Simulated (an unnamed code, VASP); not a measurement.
# One calculation of CsPbCl3, two programs

```xyz
5
Lattice="5.5773 0.0000 0.0000 0.0000 5.5773 0.0000 0.0000 0.0000 5.5773" Properties=species:S:1:pos:R:3 pbc="T T T"
Cs    0.0000    0.0000    0.0000
Pb    2.7887    2.7887    2.7887
Cl    2.7887    2.7887    0.0000
Cl    0.0000    2.7887    2.7887
Cl    2.7887    0.0000    2.7887
```

Alike in both runs: task relaxation of cell and atoms; functional PBEsol; k mesh 3 × 3 × 3; no spin polarisation.

|  | VASP | unnamed code |
| --- | --- | --- |
| version | VASP 6.6.1 | unnamed code |
| potentials or method | VASP PAW PBE potentials, release 64 (Cs_sv, Pb_d, Cl) | PAW plane waves |
| plane-wave cutoff (eV) | 600 | 420 |
| occupations | fermi-dirac, width 0.1 eV | fermi-dirac |
| valence electrons in the cell | 44 | 44 |

```tsv
	VASP	unnamed code	unnamed code less VASP
gap on the k mesh at the Fermi level, each at its own relaxed structure (eV)	4.19	4.18	-0.008
relaxed volume (Å³/atom)	35.05	35.06	+0.009
relaxed length of the cell vector where the two differ most in proportion (Å)	5.596	5.596	+0.0005
```

VASP's potentials were made for PBE, not for PBEsol.

Neither program's run includes spin-orbit coupling.

How long it took:

|  | VASP | unnamed code |
| --- | --- | --- |
| wall time | not given | 7.7 s |
| run on | 1 core | 1 thread |
| processor | Intel Xeon Platinum 8259CL (Skylake/Cascade Lake) | Arm Neoverse V1 |
| launch command | `mpirun -np 1 vasp_std > vasp.out` | `dft run input.yaml --threads 1 --pin off --max-ram 2560MiB --backend cpu --events-out ev --progress --plain --runs-dir out` |

Each time is that of a single run on a host shared with other jobs, which can slow it. The unnamed code's time covers its whole relaxation, of 4 steps. The unnamed code was a development build. These times show the scale of the cost.
